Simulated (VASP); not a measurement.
Write the native input for VASP 6.6.1 that does the following.

| Item | Value |
| --- | --- |
| Task | single point |
| Functional | PBEsol |
| Potentials or basis | VASP PAW PBE potentials, release 64 (C, N, H) |
| Cutoff | 520 eV |
| k mesh | 1 × 1 × 1 |
| Occupations | fermi-dirac, width 0.02 eV |
| Spin | no spin polarisation |
| Dipole correction | no |
| Further INCAR settings | LREAL = Auto; ALGO = Normal; EDIFF = 1e-07; NBANDS = 72 |

The structure of H3C2N lies in POSCAR:

```
H3C2N
1.0
    8.7876200000      0.0000000000      0.0000000000
    0.0000000000      8.7876200000      0.0000000000
    0.0000000000      0.0000000000      8.7876200000
C N H
12 6 18
Direct
    1.0509102578      0.3727858055      0.5575457291
    0.9625359312      0.4144011689      0.6790803426
    0.5199815195      0.0843117932      0.4158577635
    0.4609097799      0.1976530619      0.3115291740
    0.6411633639      0.8374622480      1.0021370974
    0.5583650636      0.8472032245      0.8578887116
    0.2216641138      0.6390695092      0.9282149205
    0.1313211086      0.7237568306      1.0515930366
    0.9900974325      0.7443767482      0.4667361584
    0.9038852386      0.8888868658      0.4898140794
    0.5452215731      0.3779066459      0.8765399505
    0.4644488496      0.3603364734      0.7345105956
    0.8894330888      0.4259401294      0.7971555438
    0.3986289803      0.2417491881      0.2068136765
    0.4783433967      0.8793279637      0.7579071466
    0.0335244355      0.7819637171      1.1169349608
    0.8458604264      1.0047771752      0.5063373246
    0.4278974284      0.3185731745      0.6179261279
    0.9946720500      0.3378730532      0.4419285313
    1.1033362845      0.4803462143      0.5277765766
    1.1511763140      0.2905337281      0.5702909320
    0.6091638009      0.1167893013      0.4967784224
    0.4281022620      0.0380649140      0.4948894012
    0.5547690956     -0.0073740103      0.3388744620
    0.6580393781      0.7202177609      1.0304724146
    0.7529001026      0.8837887847      0.9814944206
    0.5934371309      0.8882609853      1.1030745526
    0.1520320633      0.6103245247      0.8229645797
    0.3264706485      0.7124227038      0.9131596496
    0.2397691298      0.5280041695      0.9710365264
    1.0410099663      0.7406214652      0.3492868376
    1.0810663183      0.7348519850      0.5603565015
    0.9193387971      0.6273257150      0.4851484247
    0.5849137764      0.2697317362      0.9219447359
    0.6689524581      0.4160967361      0.8586283886
    0.4864229450      0.4240624879      0.9774091278
```

One way to write it, as run:

INCAR

```
SYSTEM = H3C2N
  PREC = Accurate
  ENCUT = 520
  EDIFF = 1E-7
  ISMEAR = -1
  SIGMA = 0.02
  LREAL = Auto
  LASPH = .TRUE.
  NELM = 100
  ALGO = Normal
  ISIF = 2
  LWAVE = .FALSE.
  LCHARG = .FALSE.
  GGA = PS
  NBANDS = 72
```

KPOINTS

```
regular mesh
0
G
  1 1 1
  0 0 0
```

Potentials or basis: VASP PAW PBE potentials, release 64 (C, N, H).

Run with:

```console
$ cat potpaw_PBE.64/C/POTCAR potpaw_PBE.64/N/POTCAR potpaw_PBE.64/H/POTCAR > POTCAR
$ mpirun -np 1 vasp_gam > vasp.out
```

It gave:

The pressure is -0.1 GPa. The largest force is 8.063 eV/Å. The band gap on the k mesh is 5.66 eV.

Caveat: the k points lie up to 0.72 Å⁻¹ apart; the PAW data sets were made with another functional, which shifts forces and pressure a little.

Wall time 2.3 min on 1 thread of Intel(R) Xeon(R) Platinum 8259CL CPU @ 2.50GHz (Skylake/Cascade Lake), with other jobs on the host, peak memory 0.7 GiB.
